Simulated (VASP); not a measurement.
# CsAg5TeS2 (P1) in VASP: single point with r2SCAN

Aim: the single point of CsAg5TeS2 with r2SCAN.

All numbers are computed with VASP 6.6.1; they aren't measurements. Logs are shortened: lines on timing, memory, paths and dates and some standing lists are left out, and cuts for length are marked.

## Step 1: The cell of the first run

The typed cell holds 9 atoms: a = 4.157 Å, b = 4.244 Å, c = 11.179 Å, α = 89.75°, β = 90.54°, γ = 92.22°.

## Step 2: Single point, r2SCAN

File POSCAR:

```
CsAg5TeS2
1.0
    4.1561610000     -0.0813670000     -0.0197620000
   -0.0813670000      4.2434690000      0.0090900000
   -0.0517870000      0.0238220000     11.1785560000
Cs Te Ag S
1 1 5 2
Direct
    0.4286520000      0.4563950000      0.5366570000
    0.4946070000      0.5038590000      0.9993680000
    0.0734390000      0.9782620000      0.0036120000
    0.9657800000      0.5472080000      0.2099680000
    0.5337850000      0.0656780000      0.2136440000
    0.9613190000      0.5297660000      0.8182640000
    0.5039310000      0.9937380000      0.8132800000
    0.0192120000      0.0818070000      0.2921310000
    0.0715570000      0.9494800000      0.6718800000
```

File INCAR.step1:

```
ALGO = Normal ; EDIFF = 1E-4
ENCUT = 520 ; GGA = PE
ISMEAR = -5 ; LASPH = True
LCHARG = False ; LMAXMIX = 4
LREAL = False ; LWAVE = True
NBANDS = 51 ; NELM = 100
PREC = Accurate ; SIGMA = 0.1
```

File INCAR.step2:

```
ALGO = Normal ; EDIFF = 1E-7
ENCUT = 520 ; ISIF = 2
ISMEAR = -1 ; ISTART = 1
LASPH = True ; LCHARG = False
LMAXMIX = 4 ; LMIXTAU = True
LORBIT = 11 ; LREAL = False
LWAVE = False ; METAGGA = R2SCAN
NBANDS = 51 ; NELM = 100
PREC = Accurate ; SIGMA = 0.1
```

File KPOINTS:

```
Automatic mesh
0
Gamma
  4 4 2
  0.5 0 0.5
```

Potentials or basis: VASP PAW PBE potentials, release 64 (Cs_sv, Te, Ag, S).

Command:

```sh
cat potpaw_PBE.64/Cs_sv/POTCAR potpaw_PBE.64/Te/POTCAR potpaw_PBE.64/Ag/POTCAR potpaw_PBE.64/S/POTCAR > POTCAR
cp INCAR.step1 INCAR
mpirun -np 1 vasp_std > vasp.out
cp INCAR.step2 INCAR
mpirun -np 1 vasp_std > vasp.out
```

OUTCAR:

```text
EDIFF = 1E-7
   ENCUT = 520
   ISIF = 2
   ISMEAR = -1
   ISTART = 1
   LASPH = True
   LORBIT = 11
   LREAL = False
   METAGGA = R2SCAN
   NELM = 100
   PREC = Accurate

 ion  position               nearest neighbor table
   1  0.429  0.456  0.537-   9 2.98
   2  0.495  0.504  0.999-   3 2.72   3 2.78   6 2.82   7 2.93   6 2.99   7 3.01   5 3.03   4 3.05
                             3 3.08   4 3.25   3 3.34   5 3.39
   3  0.073  0.978  0.004-   2 2.72   2 2.78   7 2.79   6 2.84   4 2.96   5 3.03   2 3.08   6 3.16
                             7 3.17   5 3.29   2 3.34   4 3.39
   4  0.966  0.547  0.210-   8 2.19   8 2.45   5 2.67   5 2.89   3 2.96   2 3.05   5 3.16   5 3.18
                             2 3.25   3 3.39
   5  0.534  0.066  0.214-   8 2.19   8 2.32   4 2.67   4 2.89   3 3.03   2 3.03   4 3.16   4 3.18
                             3 3.29   2 3.39
   6  0.961  0.530  0.818-   9 2.45   7 2.79   2 2.82   3 2.84   7 2.91   7 2.94   2 2.99   9 3.02
                             3 3.16   7 3.27
   7  0.504  0.994  0.813-   9 2.38   6 2.79   3 2.79   9 2.87   6 2.91   2 2.93   6 2.94   2 3.01
                             3 3.17   6 3.27
   8  0.019  0.082  0.292-   5 2.19   4 2.19   5 2.32   4 2.45
   9  0.072  0.949  0.672-   7 2.38   6 2.45   7 2.87   1 2.98   6 3.02

  LATTYP: Found a triclinic cell.
 ALAT       =     4.1570043761
 B/A-ratio  =     1.0209897248
 C/A-ratio  =     2.6891242653
 COS(alpha) =     0.0043611220
 COS(beta)  =     0.0094272628
 COS(gamma) =     0.0387471941

  Lattice vectors:

 A1 = (   4.1561610000,  -0.0813670000,  -0.0197620000)
 A2 = (   0.0813670000,  -4.2434690000,  -0.0090900000)
 A3 = (   0.0517870000,  -0.0238220000, -11.1785560000)

Analysis of symmetry for initial positions (statically):
=====================================================================
 Subroutine PRICEL returns:
 Original cell was already a primitive cell.

 Routine SETGRP: Setting up the symmetry group for a
 triclinic supercell.

 Subroutine GETGRP returns: Found  1 space group operations
 (whereof  1 operations were pure point group operations)
 out of a pool of  2 trial point group operations.

The static configuration has the point symmetry C_1 .

Analysis of symmetry for dynamics (positions and initial velocities):
=====================================================================
 Subroutine PRICEL returns:
 Original cell was already a primitive cell.

 Routine SETGRP: Setting up the symmetry group for a
 triclinic supercell.

 Subroutine GETGRP returns: Found  1 space group operations
 (whereof  1 operations were pure point group operations)
 out of a pool of  2 trial point group operations.

The dynamic configuration has the point symmetry C_1 .

 Subroutine INISYM returns: Found  1 space group operations
 (whereof  1 operations are pure point group operations),
 and found     1 'primitive' translations

----------------------------------------------------------------------------------------

                                     Primitive cell

  volume of cell :     197.0719

  direct lattice vectors                    reciprocal lattice vectors
     4.156161000 -0.081367000 -0.019762000     0.240702222  0.004613011  0.001105273
    -0.081367000  4.243469000  0.009090000     0.004613011  0.235745735 -0.000481014
    -0.051787000  0.023822000 11.178556000     0.000421774 -0.000183545  0.089459338

  length of vectors
     4.157004376  4.244258754 11.178701339     0.240748959  0.235791355  0.089460520

  position of ions in fractional coordinates (direct lattice)
     0.428652000  0.456395000  0.536657000
     0.494607000  0.503859000  0.999368000
     0.073439000  0.978262000  0.003612000
     0.965780000  0.547208000  0.209968000
     0.533785000  0.065678000  0.213644000
     0.961319000  0.529766000  0.818264000
     0.503931000  0.993738000  0.813280000
     0.019212000  0.081807000  0.292131000
     0.071557000  0.949480000  0.671880000

  ion indices of the primitive-cell ions
   primitive index   ion index
                 1           1
                 2           2
                 3           3
                 4           4
                 5           5
                 6           6
                 7           7
                 8           8
                 9           9

----------------------------------------------------------------------------------------

 KPOINTS: Automatic mesh

Automatic generation of k-mesh.
 Grid dimensions read from file:
 generate k-points for:    4    4    2

 Generating k-lattice:

  Cartesian coordinates                     Fractional coordinates (reciprocal lattice)
     0.060175556  0.001153253  0.000276318     0.250000000 -0.000000000  0.000000000
     0.001153253  0.058936434 -0.000120253    -0.000000000  0.250000000 -0.000000000
     0.000210887 -0.000091772  0.044729669     0.000000000 -0.000000000  0.500000000

  Length of vectors
     0.060187240  0.058947839  0.044730260

  Shift w.r.t. Gamma in fractional coordinates (k-lattice)
     0.500000000  0.000000000  0.500000000

 Subroutine IBZKPT returns following result:
 ===========================================

 Found     16 irreducible k-points:

 Following reciprocal coordinates:
            Coordinates               Weight
  0.125000  0.000000  0.250000      2.000000
  0.375000  0.000000  0.250000      2.000000
 -0.375000 -0.000000  0.250000      2.000000
 -0.125000 -0.000000  0.250000      2.000000
  0.125000  0.250000  0.250000      2.000000
  0.375000  0.250000  0.250000      2.000000
[... 8 lines left out ...]
 -0.375000 -0.250000  0.250000      2.000000
 -0.125000 -0.250000  0.250000      2.000000
   k-points           NKPTS =     16   k-points in BZ     NKDIM =     16   number of bands    NBANDS=     51
   number of dos      NEDOS =    301   number of ions     NIONS =      9
   total plane-waves  NPLWV =  86016
   dimension x,y,z NGX =    32 NGY =   32 NGZ =   84
   dimension x,y,z NGXF=    64 NGYF=   64 NGZF=  168
   ions per type =               1   1   5   2
   NGX,Y,Z   is equivalent  to a cutoff of  12.80, 12.53, 12.49 a.u.
   NGXF,Y,Z  is equivalent  to a cutoff of  25.59, 25.07, 24.98 a.u.
 SYSTEM =  unknown system
   PREC   = accura    normal or accurate (medium, high low for compatibility)
   ISTART =      1    job   : 0-new  1-cont  2-samecut
   ICHARG =      0    charge: 1-file 2-atom 10-const
   ISPIN  =      1    spin polarized calculation?
   LNONCOLLINEAR =      F non collinear calculations
   LSORBIT =      F    spin-orbit coupling
   LASPH  =      T    aspherical Exc in radial PAW
   ENCUT  =  520.0 eV  38.22 Ry    6.18 a.u.   7.73  7.89 20.78*2*pi/ulx,y,z
   NELM   =    100;   NELMIN=  2; NELMDL=  0     # of ELM steps
   EDIFF  = 0.1E-06   stopping-criterion for ELM
   LREAL  =      F    real-space projection
   EDIFFG = 0.1E-05   stopping-criterion for IOM
   NSW    =      0    number of steps for IOM
   IBRION =     -1    ionic relax: 0-MD 1-quasi-New 2-CG
   NFREE  =      0    steps in history (QN), initial steepest desc. (CG)
   ISIF   =      2    stress and relaxation
   ISYM   =      2    0-nonsym 1-usesym 2-fastsym
   POTIM  = 0.5000    time-step for ionic-motion
   TEBEG  =    0.0;   TEEND  =   0.0 temperature during run
   PSTRESS=    0.0 pullay stress
   NELECT =      82.0000    total number of electrons
   NUPDOWN=      -1.0000    fix difference up-down
   EMIN   =  10.00;   EMAX   =-10.00  energy-range for DOS
   EFERMI =   0.00;   METHOD = LEGACY
   ISMEAR =    -1;   SIGMA  =   0.10  broadening in eV -4-tet -1-fermi 0-gaus
   EFERMI_NEDOS =   21; number of points for ismear=-14 and -15
   IALGO  =     38    algorithm
   IMIX   =      4    mixing-type and parameters
     AMIX     =   0.40;   BMIX     =  1.00
     AMIX_MAG =   1.60;   BMIX_MAG =  1.00
  volume/ion in A,a.u.               =      21.90       147.77
  Fermi-wavevector in a.u.,A,eV,Ry     =   1.222188  2.309600 20.323603  1.493743
  Thomas-Fermi vector in A             =   2.357343
   LORBIT       =     11    0 simple, 1 ext, 2 COOP (PROOUT), +10 PAW based schemes
   METAGGA = R2SCAN    functional components
   LHFCALC =     F    Hartree Fock is set to
   AEXX    =    0.0000 exact exchange contribution
   IVDW    =     0    specifies the selected vdW correction
   LEPSILON=     F    determine dielectric tensor
   LRPA    =     F    only Hartree local field effects (RPA)
 non-spin polarized calculation
  energy-cutoff  :      520.00
  volume of cell :      197.07
 maximum number of plane-waves:      5325
   NGX = 15   NGY = 15   NGZ = 41

 number of electron      82.0000006 magnetization

 Free energy of the ion-electron system (eV)
  ---------------------------------------------------
  ext. energy  EPLUGINS =         0.00000000
  ---------------------------------------------------
  free energy    TOTEN  =      -174.51852104 eV

  energy without entropy =     -174.51568152  energy(sigma->0) =     -174.51710128

 E-fermi :   6.7396     XC(G=0): -10.9691

 val. band max:        6.2724736293   @ k =   0.3750   0.0000   0.2500
 cond. band min:       7.2215414849   @ k =  -0.3750   0.5000   0.2500
 fundamental gap:      0.9490678557
 Fermi energy:         6.7395842668

 k-point     1 :       0.1250    0.0000    0.2500
  band No.  band energies     occupation
      1     -15.9434      2.00000
      2      -8.7100      2.00000
      3      -7.0284      2.00000
      4      -6.4901      2.00000
      5      -2.5127      2.00000
      6      -2.2871      2.00000
[... 43 lines left out ...]
     50      11.6993      0.00000
     51      12.0457      0.00000
[... 808 lines left out ...]
     50      11.7600      0.00000
     51      11.9720      0.00000

------------------------ aborting loop because EDIFF is reached ----------------------------------------

  FORCE on cell =-STRESS in cart. coord.  units (eV):
  Direction    XX          YY          ZZ          XY          YZ          ZX
  --------------------------------------------------------------------------------------
  -------------------------------------------------------------------------------------
  Total       17.2887854     16.6080129     10.8186560      0.3171985     -3.3657342      1.2323662
  in kB      140.5563293    135.0217080     87.9547376      2.5787964    -27.3631278     10.0190309
  external PRESSURE =     121.1775917 kB  Pullay stress =       0.0000000 kB

 VOLUME and BASIS-vectors are now :
 -----------------------------------------------------------------------------
  energy-cutoff  :      520.00
  volume of cell :      197.07
      direct lattice vectors                 reciprocal lattice vectors
     4.156161000 -0.081367000 -0.019762000     0.240702222  0.004613011  0.001105273
    -0.081367000  4.243469000  0.009090000     0.004613011  0.235745735 -0.000481014
    -0.051787000  0.023822000 11.178556000     0.000421774 -0.000183545  0.089459338

 POSITION                                       TOTAL-FORCE (eV/Angst)
 -----------------------------------------------------------------------------------
      1.71662      1.91460      5.99473         1.085198      0.173668     -1.326951
      1.96291      2.12167     11.16630         0.701953     -0.298161      0.023475
      0.22544      4.14534      0.04782        -0.845391      0.344103      0.173399
      3.95854      2.24848      2.33303         0.162270      2.615217     -1.002763
      2.20209      0.24036      2.37828        -1.860908     -0.647398     -1.071451
      3.90992      2.18932      9.13283         0.026431     -0.794663     -0.225415
      1.97144      4.19527      9.09037         0.834403      0.394698      0.012028
      0.05806      0.35254      3.26597         1.713647     -2.196901      3.025552
      0.18535      4.03927      7.51786        -1.817603      0.409435      0.392127
 -----------------------------------------------------------------------------------
    total drift:                               -0.000353     -0.000350     -0.000598

  FREE ENERGIE OF THE ION-ELECTRON SYSTEM (eV)
  ---------------------------------------------------
  free  energy   TOTEN  =      -174.5185210373 eV

  energy  without entropy=     -174.5156815231  energy(sigma->0) =     -174.51710128

 total charge

# of ion       s       p       d       tot
------------------------------------------
    1        1.858   4.705   0.071   6.635
    2        1.384   2.031   0.060   3.475
    3        0.361   0.282   9.273   9.916
    4        0.447   0.382   9.253  10.082
    5        0.475   0.412   9.245  10.131
    6        0.381   0.307   9.243   9.931
    7        0.382   0.318   9.250   9.950
    8        1.311   2.468   0.000   3.779
    9        1.328   2.410   0.000   3.739
--------------------------------------------------
tot          7.928  13.315  46.394  67.637
```

It took 5.9 min on 1 thread of Intel Xeon Platinum 8559C (Emerald Rapids), shared host; peak memory 0.38 GiB.

What came out:

* Free energy: -174.5185 eV
* Pressure: 12.1 GPa
* Largest force: 4.113 eV/Å
* Band gap on the k mesh: 0.95 eV (least direct gap 1.43 eV)
* Valence electrons inside the program's atomic spheres: Cs 6.63; Te 3.48; Ag 9.92, 10.08, 10.13, 9.93, 9.95; S 3.78, 3.74

Forces on the atoms (eV/Å):
```
Cs   1.085  0.174 -1.327
Te   0.702 -0.298  0.023
Ag  -0.845  0.344  0.173
Ag   0.162  2.615 -1.003
Ag  -1.861 -0.647 -1.071
Ag   0.026 -0.795 -0.225
Ag   0.834  0.395  0.012
S    1.714 -2.197  3.026
S   -1.818  0.409  0.392
```

Stress tensor (GPa, compression positive):
```
14.06  0.26  1.00
 0.26 13.50 -2.74
 1.00 -2.74  8.80
```

Caveat: the cell stands under pressure; the PAW data sets were made with another functional, which shifts forces and pressure a little; spin-orbit coupling is left out, which moves the levels of the heavy elements; a shifted mesh leaves out Γ, where band edges can lie.
